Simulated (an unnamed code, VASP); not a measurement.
## Sn: VASP beside the unnamed code

Contents of INCAR:

```
  PREC = Accurate
  ENCUT = 400
  EDIFF = 1E-8
  ISMEAR = -1
  SIGMA = 0.05
  LREAL = False
  LASPH = True
  NELM = 120
  ALGO = Normal
  ISIF = 2
  LWAVE = False
  LCHARG = False
  GGA = PE
  LEFG = True
  NBANDS = 21
  GGA_COMPAT = False
```

The input KPOINTS:

```
regular mesh
0
Gamma
  15 15 15
```

File POSCAR:

```
Sn
1.0
   -2.9450085000      2.9450085000      1.5906500000
    2.9450085000     -2.9450085000      1.5906500000
    2.9450085000      2.9450085000     -1.5906500000
Sn
2
Direct
    0.0000000000      0.0000000000      0.0000000000
    0.7500000000      0.2500000000      0.5000000000
```

Input for the unnamed code:

```yaml
crystal:
  lattice:
    - [-2.9450085, 2.9450085, 1.59065]
    - [2.9450085, -2.9450085, 1.59065]
    - [2.9450085, 2.9450085, -1.59065]
  atoms:
    - { symbol: Sn, position: [0.0, 0.0, 0.0] }
    - { symbol: Sn, position: [0.75, 0.25, 0.5] }
kpoints:
  mp_grid: { grid: [15, 15, 15] }
scf:
  occupations: { method: fermi_dirac, width: 0.05 }
hamiltonian:
  xc: pbe
  pseudopotentials: { kind: all_electron, datasets: crystal }
output:
  forces: true
  stress: true
  eigenvalues: true
  efg: { contact_densities: true }
```

Change from the starting cell: equal xx and yy strain of +1 %, crystal datasets.

Alike in both runs: task electric field gradients; functional PBE; k mesh 15 × 15 × 15; occupations fermi-dirac, width 0.05 eV; no spin polarisation.

|  | VASP | unnamed code |
| --- | --- | --- |
| version | VASP 6.6.1 | unnamed code |
| potentials or method | VASP PAW PBE potentials, release 64 (Sn_d), cutoff 400 eV | all-electron PAW with datasets made for the crystal, scalar-relativistic |

|  | VASP | unnamed code | unnamed code less VASP |
| --- | --- | --- | --- |
| pressure (GPa) | 1.4 | 1.5 | +0.07 |
| traceless stress, the component that is largest in VASP (GPa) | -0.33 | -0.32 | +0.002 |
| size of Vzz on the site where it differs most (V/Å²) | 39.3 | 41.2 | +1.87 |

The unnamed code ran all-electron here, and VASP with PAW potentials.

Run times:

- unnamed code: 42 s of wall time on 1 thread of an Arm Neoverse V1, started by `dft run input.yaml --threads 1 --pin off --max-ram 3072MiB --backend cpu --events-out ev --progress --plain --runs-dir out`.

Each time is that of a single run on a shared host, so it is rough. A run may also have computed things that aren't shown. The unnamed code was a development build. These times show the scale of the cost.
